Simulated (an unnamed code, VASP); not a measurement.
# GaP in VASP and in the unnamed code

```
CELL_PARAMETERS angstrom
1.95785 1.13036 5.75881
-1.95785 1.13036 5.75881
0.00000 -2.26072 5.75881
ATOMIC_POSITIONS crystal
Ga 0.43598 0.43598 0.43598
Ga 0.56402 0.56402 0.56402
P 0.05804 0.05804 0.05804
P 0.94196 0.94196 0.94196
```

Alike in both runs: task single point; functional LDA; k mesh 9 × 9 × 9; occupations gaussian, width 0.05 eV; no spin polarisation.

```csv
,VASP,unnamed code
version,VASP 6.6.1,unnamed code
potentials or method,"VASP PAW LDA potentials, release 64 (Ga_d, P)","scalar-relativistic, plane waves, PAW"
plane-wave cutoff (eV),520,420
valence electrons in the cell,36,36
```

The unnamed code gave:

```
gap on the k mesh at the Fermi level (eV)                     : 0.22
least direct gap on the mesh (eV)                             : 0.22
pressure (GPa)                                                : 5.9
traceless stress, the component that is largest in VASP (GPa) : 22.04
rms of the force components (eV/Å)                            : 1.298
```

Problem. What did VASP give for the same quantities?

Solution. gap on the k mesh at the Fermi level (eV): 0.22; least direct gap on the mesh (eV): 0.22; pressure (GPa): 6.0; traceless stress, the component that is largest in VASP (GPa): 21.95; rms of the force components (eV/Å): 1.272.

The unnamed code warns that its potentials were made for another functional, while VASP's fit it. LDA's correlation is that of Perdew and Zunger in VASP and of Perdew and Wang (1992) in the unnamed code. Atom by atom the forces differ by 0.038 eV/Å (rms over components).

Time and hardware:

- unnamed code: 9.9 s of wall time on 1 thread of an Intel Xeon Platinum 8259CL (Skylake/Cascade Lake), started by `dft run input.yaml --threads 1 --pin off --max-ram 2048MiB --backend cpu --events-out ev --progress --plain --runs-dir out`.

Each time is that of a single run on a host shared with other jobs, which can slow it. A time includes anything else that the run computed. The unnamed code was a development build.
